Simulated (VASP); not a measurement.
# TaC (Fm-3m) in VASP: a series of runs

Runs on TaC. Level: PBEsol. Tasks: single point.

All numbers are computed with VASP 6.6.1; they aren't measurements. Logs are shortened: lines on timing, memory, paths and dates and some standing lists are left out, and cuts for length are marked.

## 1. The cell of the first run

The structure is cubic, space group Fm-3m (No. 225). Conventional cell: a = 4.446 Å, b = 4.446 Å, c = 4.446 Å, α = 90.00°, β = 90.00°, γ = 90.00°. Within 2.9 Å of Ta (site symmetry m-3m) lie 6 C at 2.22 Å. Within 2.9 Å of C (site symmetry m-3m) lie 6 Ta at 2.22 Å.

## 2. Single point, PBEsol

Contents of INCAR:

```
PREC = Accurate ; ENCUT = 600
EDIFF = 1E-6 ; ISMEAR = -1
SIGMA = 0.1 ; LREAL = F
LASPH = T ; NELM = 120
ALGO = Normal ; ISIF = 2
LWAVE = F ; LCHARG = F
GGA = PS ; NBANDS = 14
GGA_COMPAT = F
```

Contents of KPOINTS:

```
regular mesh
0
Gamma
  11 11 11
```

Contents of POSCAR:

```
TaC
1.0
    0.0000000000      2.2230000000      2.2230000000
    2.2230000000      0.0000000000      2.2230000000
    2.2230000000      2.2230000000      0.0000000000
Ta C
1 1
Direct
    0.0000000000      0.0000000000      0.0000000000
    0.5000000000      0.5000000000      0.5000000000
```

Potentials or basis: VASP PAW PBE potentials, release 64 (Ta_pv, C).

Launch:

```sh
cat potpaw_PBE.64/Ta_pv/POTCAR potpaw_PBE.64/C/POTCAR > POTCAR
mpirun -np 1 vasp_std > vasp.out
```

OUTCAR:

```text
PREC = Accurate
   ENCUT = 600
   EDIFF = 1E-6
   ISMEAR = -1
   LREAL = F
   LASPH = T
   NELM = 120
   ISIF = 2
   GGA = PS

 ion  position               nearest neighbor table
   1  0.000  0.000  0.000-   2 2.22   2 2.22   2 2.22   2 2.22   2 2.22   2 2.22
   2  0.500  0.500  0.500-   1 2.22   1 2.22   1 2.22   1 2.22   1 2.22   1 2.22

  LATTYP: Found a face centered cubic cell.
 ALAT       =     4.4460000000

  Lattice vectors:

 A1 = (   0.0000000000,   2.2230000000,   2.2230000000)
 A2 = (   2.2230000000,   0.0000000000,   2.2230000000)
 A3 = (   2.2230000000,   2.2230000000,   0.0000000000)

Analysis of symmetry for initial positions (statically):
=====================================================================
 Subroutine PRICEL returns:
 Original cell was already a primitive cell.

 Routine SETGRP: Setting up the symmetry group for a
 face centered cubic supercell.

 Subroutine GETGRP returns: Found 48 space group operations
 (whereof 48 operations were pure point group operations)
 out of a pool of 48 trial point group operations.

The static configuration has the point symmetry O_h .

Analysis of symmetry for dynamics (positions and initial velocities):
=====================================================================
 Subroutine PRICEL returns:
 Original cell was already a primitive cell.

 Routine SETGRP: Setting up the symmetry group for a
 face centered cubic supercell.

 Subroutine GETGRP returns: Found 48 space group operations
 (whereof 48 operations were pure point group operations)
 out of a pool of 48 trial point group operations.

The dynamic configuration has the point symmetry O_h .

 Subroutine INISYM returns: Found 48 space group operations
 (whereof 48 operations are pure point group operations),
 and found     1 'primitive' translations

----------------------------------------------------------------------------------------

                                     Primitive cell

  volume of cell :      21.9709

  direct lattice vectors                    reciprocal lattice vectors
     0.000000000  2.223000000  2.223000000    -0.224921278  0.224921278  0.224921278
     2.223000000  0.000000000  2.223000000     0.224921278 -0.224921278  0.224921278
     2.223000000  2.223000000  0.000000000     0.224921278  0.224921278 -0.224921278

  length of vectors
     3.143796749  3.143796749  3.143796749     0.389575080  0.389575080  0.389575080

  position of ions in fractional coordinates (direct lattice)
     0.000000000  0.000000000  0.000000000
     0.500000000  0.500000000  0.500000000

  ion indices of the primitive-cell ions
   primitive index   ion index
                 1           1
                 2           2

----------------------------------------------------------------------------------------

 KPOINTS: regular mesh

Automatic generation of k-mesh.
 Grid dimensions read from file:
 generate k-points for:   11   11   11

 Generating k-lattice:

  Cartesian coordinates                     Fractional coordinates (reciprocal lattice)
    -0.020447389  0.020447389  0.020447389     0.090909091  0.000000000  0.000000000
     0.020447389 -0.020447389  0.020447389     0.000000000  0.090909091  0.000000000
     0.020447389  0.020447389 -0.020447389     0.000000000  0.000000000  0.090909091

  Length of vectors
     0.035415916  0.035415916  0.035415916

  Shift w.r.t. Gamma in fractional coordinates (k-lattice)
     0.000000000  0.000000000  0.000000000

 Subroutine IBZKPT returns following result:
 ===========================================

 Found     56 irreducible k-points:

 Following reciprocal coordinates:
            Coordinates               Weight
  0.000000  0.000000  0.000000      1.000000
  0.090909  0.000000  0.000000      8.000000
  0.181818  0.000000  0.000000      8.000000
  0.272727  0.000000  0.000000      8.000000
  0.363636  0.000000  0.000000      8.000000
  0.454545  0.000000  0.000000      8.000000
[... 16 lines left out ...]
 -0.272727  0.181818  0.000000     24.000000
 -0.181818  0.181818  0.000000     12.000000
 [... further k-points ...]
   k-points           NKPTS =     56   k-points in BZ     NKDIM =     56   number of bands    NBANDS=     14
   number of dos      NEDOS =    301   number of ions     NIONS =      2
   total plane-waves  NPLWV =  21952
   dimension x,y,z NGX =    28 NGY =   28 NGZ =   28
   dimension x,y,z NGXF=    56 NGYF=   56 NGZF=   56
   ions per type =               1   1
   NGX,Y,Z   is equivalent  to a cutoff of  14.81, 14.81, 14.81 a.u.
   NGXF,Y,Z  is equivalent  to a cutoff of  29.61, 29.61, 29.61 a.u.
 SYSTEM =  unknown system
   PREC   = accura    normal or accurate (medium, high low for compatibility)
   ISTART =      0    job   : 0-new  1-cont  2-samecut
   ICHARG =      2    charge: 1-file 2-atom 10-const
   ISPIN  =      1    spin polarized calculation?
   LNONCOLLINEAR =      F non collinear calculations
   LSORBIT =      F    spin-orbit coupling
   LASPH  =      T    aspherical Exc in radial PAW
   ENCUT  =  600.0 eV  44.10 Ry    6.64 a.u.   6.28  6.28  6.28*2*pi/ulx,y,z
   NELM   =    120;   NELMIN=  2; NELMDL= -5     # of ELM steps
   EDIFF  = 0.1E-05   stopping-criterion for ELM
   LREAL  =      F    real-space projection
   EDIFFG = 0.1E-04   stopping-criterion for IOM
   NSW    =      0    number of steps for IOM
   IBRION =     -1    ionic relax: 0-MD 1-quasi-New 2-CG
   NFREE  =      0    steps in history (QN), initial steepest desc. (CG)
   ISIF   =      2    stress and relaxation
   ISYM   =      2    0-nonsym 1-usesym 2-fastsym
   POTIM  = 0.5000    time-step for ionic-motion
   TEBEG  =    0.0;   TEEND  =   0.0 temperature during run
   PSTRESS=    0.0 pullay stress
   NELECT =      15.0000    total number of electrons
   NUPDOWN=      -1.0000    fix difference up-down
   EMIN   =  10.00;   EMAX   =-10.00  energy-range for DOS
   EFERMI =   0.00;   METHOD = LEGACY
   ISMEAR =    -1;   SIGMA  =   0.10  broadening in eV -4-tet -1-fermi 0-gaus
   EFERMI_NEDOS =   21; number of points for ismear=-14 and -15
   IALGO  =     38    algorithm
   IMIX   =      4    mixing-type and parameters
     AMIX     =   0.40;   BMIX     =  1.00
     AMIX_MAG =   1.60;   BMIX_MAG =  1.00
  volume/ion in A,a.u.               =      10.99        74.13
  Fermi-wavevector in a.u.,A,eV,Ry     =   1.441526  2.724089 28.272865  2.077997
  Thomas-Fermi vector in A             =   2.560148
   LORBIT       =      0    0 simple, 1 ext, 2 COOP (PROOUT), +10 PAW based schemes
   GGA     = PS    functional components
   LHFCALC =     F    Hartree Fock is set to
   AEXX    =    0.0000 exact exchange contribution
   IVDW    =     0    specifies the selected vdW correction
   LEPSILON=     F    determine dielectric tensor
   LRPA    =     F    only Hartree local field effects (RPA)
 non-spin polarized calculation
  energy-cutoff  :      600.00
  volume of cell :       21.97
 maximum number of plane-waves:       751
 NGX is ok and might be reduce to    28

 number of electron      14.9999999 magnetization

 Free energy of the ion-electron system (eV)
  ---------------------------------------------------
  ext. energy  EPLUGINS =         0.00000000
  ---------------------------------------------------
  free energy    TOTEN  =       -23.53345276 eV

  energy without entropy =      -23.51264995  energy(sigma->0) =      -23.52305135

 E-fermi :   8.3528     XC(G=0): -13.3582

 val. band max:        8.3114177536   @ k =  -0.1818   0.1818   0.0000
 cond. band min:       8.4102420442   @ k =   0.0909   0.0000   0.0000
 fundamental gap:      0.0988242906
 Fermi energy:         8.3527710837

 k-point     1 :       0.0000    0.0000    0.0000
  band No.  band energies     occupation
      1     -26.6693      2.00000
      2     -26.6693      2.00000
      3     -26.6693      2.00000
      4      -6.5301      2.00000
      5       6.9348      2.00000
      6       6.9348      2.00000
      7       6.9348      2.00000
      8       7.8572      1.98601
      9       7.8572      1.98601
     10       7.8572      1.98601
     11       8.9504      0.00506
     12       8.9504      0.00506
     13      14.9812      0.00000
     14      18.3193      0.00000

 k-point     2 :       0.0909    0.0000    0.0000
  band No.  band energies     occupation
      1     -26.7316      2.00000
      2     -26.6755      2.00000
      3     -26.6755      2.00000
      4      -6.2938      2.00000
      5       5.9005      2.00000
      6       6.3334      2.00000
      7       6.3334      2.00000
      8       7.4654      1.99972
      9       7.4654      1.99972
     10       8.4102      0.72030
     11      10.4116      0.00000
     12      10.4116      0.00000
     13      15.4212      0.00000
     14      18.9098      0.00000

 k-point     3 :       0.1818    0.0000    0.0000
  band No.  band energies     occupation
      1     -26.8952      2.00000
      2     -26.6922      2.00000
      3     -26.6922      2.00000
      4      -5.6236      2.00000
      5       4.2903      2.00000
      6       5.0180      2.00000
      7       5.0180      2.00000
      8       8.0308      1.92315
      9       8.0308      1.92315
     10       8.9347      0.00592
     11      12.5146      0.00000
     12      12.5146      0.00000
     13      16.3962      0.00000
     14      20.3581      0.00000

 k-point     4 :       0.2727    0.0000    0.0000
  band No.  band energies     occupation
      1     -27.1024      2.00000
      2     -26.7138      2.00000
      3     -26.7138      2.00000
      4      -4.6228      2.00000
      5       2.6463      2.00000
      6       3.9434      2.00000
      7       3.9434      2.00000
      8       8.9863      0.00354
      9       8.9863      0.00354
     10       9.5137      0.00002
     11      14.6926      0.00000
     12      14.6926      0.00000
     13      16.9845      0.00000
     14      21.2575      0.00000

 k-point     5 :       0.3636    0.0000    0.0000
  band No.  band energies     occupation
      1     -27.2862      2.00000
      2     -26.7337      2.00000
      3     -26.7337      2.00000
      4      -3.4306      2.00000
      5       1.1049      2.00000
      6       3.2075      2.00000
      7       3.2075      2.00000
      8      10.0906      0.00000
      9      10.0906      0.00000
     10      10.4182      0.00000
     11      15.9884      0.00000
[... 276 lines left out ...]
 k-point    22 :      -0.3636    0.1818    0.0000
  band No.  band energies     occupation
      1     -27.2952      2.00000
      2     -26.9111      2.00000
      3     -26.7643      2.00000
      4      -2.7642      2.00000
      5       0.5446      2.00000
      6       3.1501      2.00000
      7       3.2579      2.00000
      8      10.1985      0.00000
      9      10.6175      0.00000
     10      11.3170      0.00000
     11      14.9764      0.00000
     12      16.7699      0.00000
     13      18.1814      0.00000
     14      21.2620      0.00000

 k-point    23 :      -0.2727    0.1818    0.0000
  band No.  band energies     occupation
      1     -27.1987      2.00000
      2     -26.8938      2.00000
      3     -26.7312      2.00000
      4      -3.4869      2.00000
      5       1.2977      2.00000
      6       3.2600      2.00000
      7       3.5582      2.00000
      8       9.1441      0.00073
      9      10.5711      0.00000
     10      11.4967      0.00000
     11      13.3248      0.00000
     12      16.9149      0.00000
     13      17.9969      0.00000
     14      21.2871      0.00000

 k-point    24 :      -0.1818    0.1818    0.0000
  band No.  band energies     occupation
      1     -27.0791      2.00000
      2     -26.8341      2.00000
      3     -26.7027      2.00000
      4      -4.3862      2.00000
      5       2.3839      2.00000
      6       3.6582      2.00000
      7       4.0171      2.00000
      8       8.3114      1.20387
      9      10.4076      0.00000
     10      10.5175      0.00000
     11      12.0980      0.00000
     12      16.4850      0.00000
     13      17.3717      0.00000
     14      21.3122      0.00000

 [... further k-points ...]
[... 5 lines left out ...]
  --------------------------------------------------------------------------------------
  -------------------------------------------------------------------------------------
  Total       -0.0854917     -0.0854917     -0.0854917     -0.0000000     -0.0000000      0.0000000
  in kB       -6.2342774     -6.2342774     -6.2342774     -0.0000000     -0.0000000      0.0000000
  external PRESSURE =      -6.2342774 kB  Pullay stress =       0.0000000 kB

 VOLUME and BASIS-vectors are now :
 -----------------------------------------------------------------------------
  energy-cutoff  :      600.00
  volume of cell :       21.97
      direct lattice vectors                 reciprocal lattice vectors
     0.000000000  2.223000000  2.223000000    -0.224921278  0.224921278  0.224921278
     2.223000000  0.000000000  2.223000000     0.224921278 -0.224921278  0.224921278
     2.223000000  2.223000000  0.000000000     0.224921278  0.224921278 -0.224921278

 POSITION                                       TOTAL-FORCE (eV/Angst)
 -----------------------------------------------------------------------------------
      0.00000      0.00000      0.00000        -0.000000      0.000000     -0.000000
      2.22300      2.22300      2.22300         0.000000     -0.000000      0.000000
 -----------------------------------------------------------------------------------
    total drift:                                0.000000      0.000000      0.000000

  FREE ENERGIE OF THE ION-ELECTRON SYSTEM (eV)
  ---------------------------------------------------
  free  energy   TOTEN  =       -23.5334527598 eV

  energy  without entropy=      -23.5126499487  energy(sigma->0) =      -23.52305135
```

Run time: 22 s. Hardware: 1 thread of Intel Xeon Platinum 8259CL at 2.50GHz (Skylake/Cascade Lake), shared host; peak memory 0.17 GiB.

Results:

- Free energy: -23.5335 eV
- Pressure: -0.6 GPa
- Band gap on the k mesh: zero (an odd number of electrons rules out a gap without spin polarisation)

Caveat: the PAW data sets were made with another functional, which shifts forces and pressure a little; spin-orbit coupling is left out, which moves the levels of the heavy elements; an odd number of electrons without spin polarisation forces a metal; a magnetic or distorted state may lie lower.

## 3. Single point, PBEsol

Contents of INCAR:

```
SYSTEM = TaC
ALGO     = Normal         ! electronic algorithm
EDIFF    = 1E-6           ! SCF threshold, eV
ENCUT    = 600            ! plane-wave cutoff, eV
GGA      = PS             ! functional
GGA_COMPAT= .False.      
ISIF     = 2              ! what is computed and relaxed
ISMEAR   = -1             ! smearing method
LASPH    = .True.         ! aspherical terms in the spheres
LCHARG   = .True.         ! write CHGCAR
LELF     = .True.         ! ELF
LREAL    = .False.        ! projectors in reciprocal space
LVHAR    = .True.       
LWAVE    = .False.        ! write WAVECAR
NBANDS   = 14             ! bands
NELM     = 120            ! most SCF steps
PREC     = Accurate       ! precision mode
SIGMA    = 0.1            ! smearing width, eV
```

Contents of KPOINTS:

```
k-points
0
Gamma
  11 11 11
  0 0 0
```

POSCAR is that of step 2.

Potentials or basis: VASP PAW PBE potentials, release 64 (Ta_pv, C).

Launch:

```sh
cat potpaw_PBE.64/Ta_pv/POTCAR potpaw_PBE.64/C/POTCAR > POTCAR
mpirun -np 1 vasp_std > vasp.out
```

Wall time 23 s (1 thread of Intel Xeon Platinum 8259CL at 2.50GHz (Skylake/Cascade Lake), shared host); peak memory 0.17 GiB.

It converged, with:

| Quantity | Value |
| --- | --- |
| Free energy | -23.5335 eV |
| Pressure | -0.6 GPa |
| Band gap on the k mesh | zero (an odd number of electrons rules out a gap without spin polarisation) |

Levels at points of the mesh, in eV from the Fermi level:
```csv
k point,band 4,band 5,band 6,band 7,band 8,band 9,band 10,band 11,band 12,band 13
"(0.00, 0.00, 0.00)",-14.88,-1.42,-1.42,-1.42,-0.50,-0.50,-0.50,0.60,0.60,6.63
```

Caveat: the PAW data sets were made with another functional, which shifts forces and pressure a little; spin-orbit coupling is left out, which moves the levels of the heavy elements; an odd number of electrons without spin polarisation forces a metal; a magnetic or distorted state may lie lower.

The gap in the log of VASP goes by the Fermi energy; the results here count the filled bands.